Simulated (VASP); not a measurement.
# HfSi2 (Cmcm) in VASP: single point with r2SCAN

Aim: the single point of HfSi2 with r2SCAN.

Program: VASP 6.6.1. These are calculated values, not measurements. Logs are shortened: lines on timing, memory, paths and dates and some standing lists are left out, and cuts for length are marked.

### 1 The cell of the first run

Symmetry: Cmcm, No. 63, orthorhombic system. Conventional cell: a = 3.656 Å, b = 14.588 Å, c = 3.642 Å, α = 90.00°, β = 90.00°, γ = 90.00°. Within 3.7 Å of Hf (site symmetry m2m) lie 10 Si at 2.69 to 2.95 Å and 6 Hf at 3.58 to 3.66 Å. Si (site symmetry m2m) has 8 Si at 2.58 to 3.41 Å and 4 Hf at 2.78 to 2.79 Å within 3.5 Å. Within 3.2 Å of Si (site symmetry m2m) lie 2 Si at 2.39 Å and 6 Hf at 2.69 to 2.95 Å.

### 2 Single point, r2SCAN

The input, POSCAR:

```
HfSi2
1.0
    1.8280161115     -7.2941561038      0.0000000000
    1.8280161115      7.2941561038      0.0000000000
    0.0000000000      0.0000000000      3.6417984365
Hf Si
2 4
Direct
    0.8942486286      0.1057513714      0.2500000000
    0.1057513714      0.8942486286      0.7500000000
    0.2502970871      0.7497029129      0.2500000000
    0.7497029129      0.2502970871      0.7500000000
    0.4469007812      0.5530992188      0.7500000000
    0.5530992188      0.4469007812      0.2500000000
```

The input, INCAR.step1:

```
SYSTEM = HfSi2
PREC = Accurate
ENCUT = 550
ISMEAR = 0
SIGMA = 0.1
LREAL = .FALSE.
LASPH = .TRUE.
NELM = 120
NBANDS = 27
GGA = PE
ALGO = Normal
EDIFF = 1E-5
LWAVE = .TRUE.
LCHARG = .FALSE.
GGA_COMPAT = .FALSE.
```

The input, INCAR.step2:

```
SYSTEM = HfSi2
PREC = Accurate
ENCUT = 550
EDIFF = 1E-6
ISMEAR = 0
SIGMA = 0.1
LREAL = .FALSE.
LASPH = .TRUE.
NELM = 120
ALGO = Normal
ISIF = 2
LWAVE = .FALSE.
LCHARG = .TRUE.
METAGGA = R2SCAN
LMIXTAU = .TRUE.
LELF = .TRUE.
LVHAR = .TRUE.
NBANDS = 27
ISTART = 1
GGA_COMPAT = .FALSE.
```

The input, KPOINTS:

```
regular mesh
0
G
  10 10 10
  0 0 0
```

Potentials or basis: VASP PAW PBE potentials, release 64 (Hf_pv, Si).

Launch:

```
cat potpaw_PBE.64/Hf_pv/POTCAR potpaw_PBE.64/Si/POTCAR > POTCAR
cp INCAR.step1 INCAR
mpirun -np 1 vasp_std > vasp.out
cp INCAR.step2 INCAR
mpirun -np 1 vasp_std > vasp.out
```

OUTCAR:

```text
SYSTEM = HfSi2
   PREC = Accurate
   ENCUT = 550
   EDIFF = 1E-6
   ISMEAR = 0
   LREAL = .FALSE.
   LASPH = .TRUE.
   NELM = 120
   ISIF = 2
   METAGGA = R2SCAN
   ISTART = 1

 ion  position               nearest neighbor table
   1  0.894  0.106  0.250-   5 2.69   5 2.69   5 2.69   5 2.69   3 2.78   3 2.78   4 2.79   4 2.79
                             6 2.95   6 2.95   2 3.58   2 3.58
   2  0.106  0.894  0.750-   6 2.69   6 2.69   6 2.69   6 2.69   4 2.78   4 2.78   3 2.79   3 2.79
                             5 2.95   5 2.95   1 3.58   1 3.58
   3  0.250  0.750  0.250-   4 2.58   4 2.58   4 2.58   4 2.58   1 2.78   1 2.78   2 2.79   2 2.79

   4  0.750  0.250  0.750-   3 2.58   3 2.58   3 2.58   3 2.58   2 2.78   2 2.78   1 2.79   1 2.79

   5  0.447  0.553  0.750-   6 2.39   6 2.39   1 2.69   1 2.69   1 2.69   1 2.69   2 2.95   2 2.95

   6  0.553  0.447  0.250-   5 2.39   5 2.39   2 2.69   2 2.69   2 2.69   2 2.69   1 2.95   1 2.95

  LATTYP: Found a base centered orthorhombic cell.
 ALAT       =     3.6560322230
 B/A-ratio  =     3.9902034002
 C/A-ratio  =     0.9961067667

  Lattice vectors:

 A1 = (   1.8280161115,  -7.2941561038,   0.0000000000)
 A2 = (   1.8280161115,   7.2941561038,   0.0000000000)
 A3 = (   0.0000000000,   0.0000000000,   3.6417984365)

Analysis of symmetry for initial positions (statically):
=====================================================================
 Subroutine PRICEL returns:
 Original cell was already a primitive cell.

 Routine SETGRP: Setting up the symmetry group for a
 base centered orthorhombic supercell.

 Subroutine GETGRP returns: Found  8 space group operations
 (whereof  4 operations were pure point group operations)
 out of a pool of  8 trial point group operations.

The static configuration has the point symmetry C_2h.
 The point group associated with its full space group is D_2h.

Analysis of symmetry for dynamics (positions and initial velocities):
=====================================================================
 Subroutine PRICEL returns:
 Original cell was already a primitive cell.

 Routine SETGRP: Setting up the symmetry group for a
 base centered orthorhombic supercell.

 Subroutine GETGRP returns: Found  8 space group operations
 (whereof  4 operations were pure point group operations)
 out of a pool of  8 trial point group operations.

The dynamic configuration has the point symmetry C_2h.
 The point group associated with its full space group is D_2h.

[... 109 lines left out ...]
   NSW    =      0    number of steps for IOM
   IBRION =     -1    ionic relax: 0-MD 1-quasi-New 2-CG
   NFREE  =      0    steps in history (QN), initial steepest desc. (CG)
   ISIF   =      2    stress and relaxation
   ISYM   =      2    0-nonsym 1-usesym 2-fastsym
   POTIM  = 0.5000    time-step for ionic-motion
   TEBEG  =    0.0;   TEEND  =   0.0 temperature during run
   PSTRESS=    0.0 pullay stress
   NELECT =      36.0000    total number of electrons
   NUPDOWN=      -1.0000    fix difference up-down
   EMIN   =  10.00;   EMAX   =-10.00  energy-range for DOS
   EFERMI =   0.00;   METHOD = LEGACY
   ISMEAR =     0;   SIGMA  =   0.10  broadening in eV -4-tet -1-fermi 0-gaus
   EFERMI_NEDOS =   21; number of points for ismear=-14 and -15
   IALGO  =     38    algorithm
   IMIX   =      4    mixing-type and parameters
     AMIX     =   0.40;   BMIX     =  1.00
     AMIX_MAG =   1.60;   BMIX_MAG =  1.00
  volume/ion in A,a.u.               =      16.19       109.23
  Fermi-wavevector in a.u.,A,eV,Ry     =   1.176004  2.222325 18.816648  1.382985
  Thomas-Fermi vector in A             =   2.312375
   LORBIT       =      0    0 simple, 1 ext, 2 COOP (PROOUT), +10 PAW based schemes
   METAGGA = R2SCAN    functional components
   LHFCALC =     F    Hartree Fock is set to
   AEXX    =    0.0000 exact exchange contribution
   IVDW    =     0    specifies the selected vdW correction
   LEPSILON=     F    determine dielectric tensor
   LRPA    =     F    only Hartree local field effects (RPA)
 non-spin polarized calculation
 Gauss-broadening in eV      SIGMA  =   0.10
  energy-cutoff  :      550.00
  volume of cell :       97.12
 maximum number of plane-waves:      2882
 NGX is ok and might be reduce to    60

 number of electron      35.9999998 magnetization

 Free energy of the ion-electron system (eV)
  ---------------------------------------------------
  ext. energy  EPLUGINS =         0.00000000
  ---------------------------------------------------
  free energy    TOTEN  =      -128.75573252 eV

  energy without entropy =     -128.74923198  energy(sigma->0) =     -128.75248225

 E-fermi :   8.4743     XC(G=0): -12.1673

 val. band max:        8.4610110791   @ k =   0.0000   0.0000   0.0000
 cond. band min:       8.4748324047   @ k =   0.5000   0.4000   0.3000
 fundamental gap:      0.0138213256
 Fermi energy:         8.4743047175

 k-point     1 :       0.0000    0.0000    0.0000
  band No.  band energies     occupation
      1     -23.5755      2.00000
      2     -23.4708      2.00000
      3     -23.4541      2.00000
      4     -23.4518      2.00000
      5     -23.4260      2.00000
      6     -23.3966      2.00000
[... 709 lines left out ...]
     26      12.8816      0.00000
     27      12.9975      0.00000

 [... further k-points ...]

------------------------ aborting loop because EDIFF is reached ----------------------------------------

  FORCE on cell =-STRESS in cart. coord.  units (eV):
  Direction    XX          YY          ZZ          XY          YZ          ZX
  --------------------------------------------------------------------------------------
  -------------------------------------------------------------------------------------
  Total       -0.0537486     -0.0256945     -0.1337721      0.0000000     -0.0000000      0.0000000
  in kB       -0.8867005     -0.4238863     -2.2068620      0.0000000     -0.0000000      0.0000000
  external PRESSURE =      -1.1724829 kB  Pullay stress =       0.0000000 kB

 VOLUME and BASIS-vectors are now :
 -----------------------------------------------------------------------------
  energy-cutoff  :      550.00
  volume of cell :       97.12
      direct lattice vectors                 reciprocal lattice vectors
     1.828016111 -7.294156104  0.000000000     0.273520565 -0.068548026  0.000000000
     1.828016111  7.294156104  0.000000000     0.273520565  0.068548026  0.000000000
     0.000000000  0.000000000  3.641798436     0.000000000  0.000000000  0.274589607

 POSITION                                       TOTAL-FORCE (eV/Angst)
 -----------------------------------------------------------------------------------
      1.82802     -5.75142      0.91045         0.000000      0.003168     -0.000000
      1.82802      5.75142      2.73135         0.000000     -0.003168      0.000000
      1.82802      3.64274      0.91045         0.000000      0.000257     -0.000000
      1.82802     -3.64274      2.73135         0.000000     -0.000257      0.000000
      1.82802      0.77463      2.73135         0.000000     -0.022912     -0.000000
      1.82802     -0.77463      0.91045         0.000000      0.022912     -0.000000
 -----------------------------------------------------------------------------------
    total drift:                                0.000000     -0.000000     -0.000000

  FREE ENERGIE OF THE ION-ELECTRON SYSTEM (eV)
  ---------------------------------------------------
  free  energy   TOTEN  =      -128.7557325189 eV

  energy  without entropy=     -128.7492319811  energy(sigma->0) =     -128.75248225
```

OUTCAR.step1:

```text
SYSTEM = HfSi2
   PREC = Accurate
   ENCUT = 550
   ISMEAR = 0
   LREAL = .FALSE.
   LASPH = .TRUE.
[... 966 lines left out ...]
      1.82802     -3.64274      2.73135         0.000000     -0.005461      0.000000
      1.82802      0.77463      2.73135         0.000000      0.150694     -0.000000
      1.82802     -0.77463      0.91045         0.000000     -0.150694      0.000000
 -----------------------------------------------------------------------------------
    total drift:                                0.000000     -0.000000     -0.000000

  FREE ENERGIE OF THE ION-ELECTRON SYSTEM (eV)
  ---------------------------------------------------
  free  energy   TOTEN  =       -44.9262025950 eV

  energy  without entropy=      -44.9194506658  energy(sigma->0) =      -44.92282663
```

OSZICAR.step1:

```text
N       E                     dE             d eps       ncg     rms          rms(c)
DAV:   1     0.115051903761E+03    0.11505E+03   -0.18253E+04 10052   0.127E+03
DAV:   2    -0.395896578621E+02   -0.15464E+03   -0.14913E+03 12028   0.273E+02
DAV:   3    -0.462142905337E+02   -0.66246E+01   -0.65247E+01 13265   0.397E+01
DAV:   4    -0.462987123947E+02   -0.84422E-01   -0.84171E-01 12751   0.518E+00
DAV:   5    -0.462997098947E+02   -0.99750E-03   -0.99710E-03 12926   0.560E-01    0.653E+01
DAV:   6    -0.450432981586E+02    0.12564E+01   -0.33302E+00 12426   0.729E+00    0.413E+01
DAV:   7    -0.449782842730E+02    0.65014E-01   -0.11826E+00 12802   0.519E+00    0.371E+00
DAV:   8    -0.449254242167E+02    0.52860E-01   -0.28509E-01 11704   0.237E+00    0.116E+00
DAV:   9    -0.449266980805E+02   -0.12739E-02   -0.19806E-02 12924   0.684E-01    0.608E-01
DAV:  10    -0.449262022974E+02    0.49578E-03   -0.24791E-03 12475   0.205E-01    0.323E-01
DAV:  11    -0.449262047747E+02   -0.24773E-05   -0.20863E-04 12283   0.685E-02    0.510E-02
DAV:  12    -0.449262025950E+02    0.21797E-05   -0.68610E-06  7447   0.145E-02
   1 F= -.44926203E+02 E0= -.44922827E+02  d E =-.675193E-02
```

It took 84 min on 1 thread of Oxide Virtual Turin-like, shared host; peak memory 0.61 GiB.

What came out:

| Item | Value |
| --- | --- |
| Free energy | -128.7557 eV |
| Pressure | -0.1 GPa |
| Largest force | 0.023 eV/Å |
| Band gap on the k mesh | zero (bands 18 and 19 overlap by 1.01 eV) |

Forces in eV/Å, atoms in the order of the input:
```
Hf   0.000  0.003  0.000
Hf   0.000 -0.003  0.000
Si   0.000  0.000  0.000
Si   0.000  0.000  0.000
Si   0.000 -0.023  0.000
Si   0.000  0.023  0.000
```

Stress tensor (GPa, compression positive):
```
-0.09  0.00  0.00
 0.00 -0.04  0.00
 0.00  0.00 -0.22
```

Levels at points of the mesh, in eV from the Fermi level:
```tsv
k point	band 15	band 16	band 17	band 18	band 19	band 20	band 21	band 22
(0.00, 0.00, 0.00)	-2.84	-2.81	-2.67	-0.01	1.32	1.43	1.74	2.02
(0.50, 0.00, 0.00)	-2.23	-1.70	-0.93	-0.61	-0.45	0.88	0.90	2.17
(0.50, 0.50, 0.00)	-3.02	-2.38	-1.72	0.49	1.31	1.44	1.66	2.08
(0.00, 0.00, 0.50)	-2.12	-2.12	-0.12	-0.12	-0.06	-0.06	1.70	1.70
(0.50, 0.00, 0.50)	-3.89	-3.89	-2.64	-2.64	2.08	2.08	3.01	3.01
(0.50, 0.50, 0.50)	-2.46	-2.46	-1.04	-1.04	0.07	0.07	2.61	2.61
```

Caveat: the PAW data sets were made with another functional, which shifts forces and pressure a little; spin-orbit coupling is left out, which moves the levels of the heavy elements.
